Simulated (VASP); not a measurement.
Write the native input for VASP 6.6.1 that does the following.

```
Task                   : relaxation of shape and atoms at fixed volume
Functional             : PBEsol
Potentials or basis    : VASP PAW PBE potentials, release 64 (Ra_sv, Te)
Cutoff                 : 600 eV
k mesh                 : 4 × 4 × 4
Occupations            : gaussian, width 0.05 eV
Spin                   : no spin polarisation
Dipole correction      : no
Further INCAR settings : ALGO = Normal; EDIFF = 1e-06; IBRION = 2; EDIFFG = -0.01; NSW = 60; ISIF = 4
```

The structure of RaTe lies in POSCAR:

```
RaTe
1.0
    5.3545581584      0.0000000000      0.0000000000
   -2.6772790792      4.6371833912      0.0000000000
    0.0000000000      0.0000000000      9.2081420909
Ra Te
2 2
Direct
    0.0000000000      0.0000000000      0.0000000000
    0.0000000000      0.0000000000      0.5000000000
    0.3333333333      0.6666666667      0.2500000000
    0.6666666667      0.3333333333      0.7500000000
```

These files were run (other wordings do the same):

INCAR

```
  ALGO = Normal
  EDIFF = 1E-6
  EDIFFG = -0.01
  ENCUT = 600
  GGA = PS
  IBRION = 2
  ISIF = 4
  ISMEAR = 0
  LASPH = True
  LCHARG = False
  LREAL = False
  LWAVE = False
  NELM = 100
  NSW = 60
  PREC = Accurate
  SIGMA = 0.05
```

KPOINTS

```
k-points
0
Gamma
  4 4 4
```

Potentials or basis: VASP PAW PBE potentials, release 64 (Ra_sv, Te).

Run with:

```sh
$ cat potpaw_PBE.64/Ra_sv/POTCAR potpaw_PBE.64/Te/POTCAR > POTCAR
$ mpirun -np 1 vasp_std > vasp.out
```

It gave:

```json
{
 "Energy gained by relaxing": "0.1 meV/atom",
 "Ionic steps": "2",
 "Pressure after relaxing": "-3.9 GPa",
 "Band gap on the k mesh": "1.56 eV"
}
```

Caveat: the PAW data sets were made with another functional, which shifts forces and pressure a little; spin-orbit coupling is left out, which moves the levels of the heavy elements.

It took 81 s on 1 thread of AMD EPYC 9R45 96-Core Processor (Zen 5) (shared host), peak memory 0.49 GiB.
